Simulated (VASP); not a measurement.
Input of a VASP 6.6.1 run:

The input INCAR:

```
SYSTEM = SrO
ALGO = Normal
EDIFF = 1E-8
ENCUT = 520
GGA = PE
ISIF = 2
ISMEAR = -1
LASPH = .True.
LCHARG = .False.
LEFG = .True.
LREAL = .False.
LWAVE = .False.
NBANDS = 15
NELM = 60
PREC = Accurate
SIGMA = 0.03
```

The input KPOINTS:

```
k-points
0
Gamma
  13 13 13
  0 0 0
```

File POSCAR:

```
SrO
1.0
    0.0259740641      2.5974064114      2.5974064114
    2.5974064114      0.0259740641      2.5974064114
    2.6233804756      2.6233804756      0.0000000000
Sr O
1 1
Direct
    0.0000000000      0.0000000000      0.0000000000
    0.5000000000      0.5000000000      0.5000000000
```

Potentials or basis: VASP PAW PBE potentials, release 64 (Sr_sv, O).

Run with:

```console
$ cat potpaw_PBE.64/Sr_sv/POTCAR potpaw_PBE.64/O/POTCAR > POTCAR
$ mpirun -np 1 vasp_std > vasp.out
```

What does it give for the band gap on the k mesh?

3.28 eV (least direct gap 3.39 eV).

Estimate the pressure.

0.5 GPa.

Electric field gradients, principal values (V/Å²):
| atom | least | middle | greatest (by size) |
| --- | --- | --- | --- |
| 1 Sr | -0.173 | -7.165 | 7.338 |
| 2 O | 0.031 | 1.088 | -1.119 |

Caveat: the cell differs from its parent crystal (xy shear strain of +2 %); without QUAD_EFG the Cq values of the log hold for a quadrupole moment of 1 mb, not for the nuclei; an odd mesh through Γ misses points on the zone boundary, where band edges can lie.

Time and hardware: the VASP run behind this (2 atoms in its input) took 1.8 min (wall time) on one MPI rank of Intel Xeon 6975P-C (Granite Rapids). The host was shared with other jobs.
